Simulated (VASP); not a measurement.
**HgH2: relaxation of cell and atoms with PBE**

The system is HgH2.

```
Hg H
1.0
     3.70772    0.00000    0.00000
     0.00000    3.70772    0.00000
     0.00000    0.00000    3.28271
Hg H
1 2
Direct
  0.50000 0.50000 0.50000
  0.50000 0.00000 0.50000
  0.00000 0.50000 0.50000
```

The cell was generated, and may not be a known phase.

```json
{
  "Program": "VASP 6.6.1",
  "Task": "relaxation of cell and atoms",
  "Functional": "PBE",
  "Potentials or basis": "VASP PAW PBE potentials, release 64 (Hg, H)",
  "Cutoff": "500 eV",
  "k mesh": "6 × 6 × 6",
  "Occupations": "gaussian, width 0.1 eV",
  "Spin": "no spin polarisation",
  "Dipole correction": "no",
  "Further INCAR settings": "ALGO = Normal; EDIFF = 1e-07; IBRION = 2; EDIFFG = -0.04; NSW = 90; ISIF = 3"
}
```

- Relaxed volume: 15.03 Å³/atom
- Relaxed cell: a = 3.740 Å, b = 3.740 Å, c = 3.222 Å, α = 90.00°, β = 90.00°, γ = 90.00°
- Space group after relaxing (to 0.1 Å): P4/mmm (No. 123)
- Energy gained by relaxing: 2.2 meV/atom
- Ionic steps: 5
- Pressure after relaxing: -0.2 GPa
- Band gap on the k mesh: zero (bands 7 and 8 overlap by 6.37 eV)

Stress tensor (GPa, compression positive):
```
-0.10  0.00  0.00
 0.00 -0.10  0.00
 0.00  0.00 -0.26
```

The path:
```csv
step,energy change (eV),largest force (eV/Å),pressure (GPa),volume (Å³)
1,0.0000,0.0000,0.78,45.13
2,-0.0046,0.0000,-0.10,45.61
3,-0.0048,0.0000,-0.36,45.75
4,-0.0055,0.0000,-0.31,45.56
5,-0.0067,0.0000,-0.15,45.08
```

Final structure:
```yaml
crystal:
  lattice:
    - [3.74046, 0.00000, 0.00000]
    - [0.00000, 3.74046, 0.00000]
    - [0.00000, 0.00000, 3.22175]
  atoms:
    - { symbol: Hg, position: [0.50000, 0.50000, 0.50000] }
    - { symbol: H, position: [0.50000, 0.00000, 0.50000] }
    - { symbol: H, position: [0.00000, 0.50000, 0.50000] }
```

Levels at points of the mesh, in eV from the Fermi level:
```csv
k point,band 4,band 5,band 6,band 7,band 8,band 9,band 10,band 11
"(0.00, 0.00, 0.00)",-7.25,-7.03,-7.03,2.53,4.74,4.74,7.39,8.38
"(0.50, 0.00, 0.00)",-7.16,-7.02,-5.95,-5.14,5.65,6.36,6.37,10.20
"(0.50, 0.50, 0.00)",-7.15,-7.15,-4.60,-4.60,-3.74,4.60,10.33,10.33
"(0.00, 0.00, 0.50)",-7.48,-7.20,-4.96,-0.87,3.06,7.09,7.09,9.97
"(0.50, 0.00, 0.50)",-7.35,-7.06,-4.09,-3.58,0.67,5.50,7.36,8.85
"(0.50, 0.50, 0.50)",-7.41,-6.87,-3.69,-3.69,-0.80,2.26,7.30,7.38
```

Wall time 36 s on 1 thread of Intel Xeon 8481C (shared host), peak memory 0.17 GiB.

Caveat: spin-orbit coupling is left out, which moves the levels of the heavy elements.
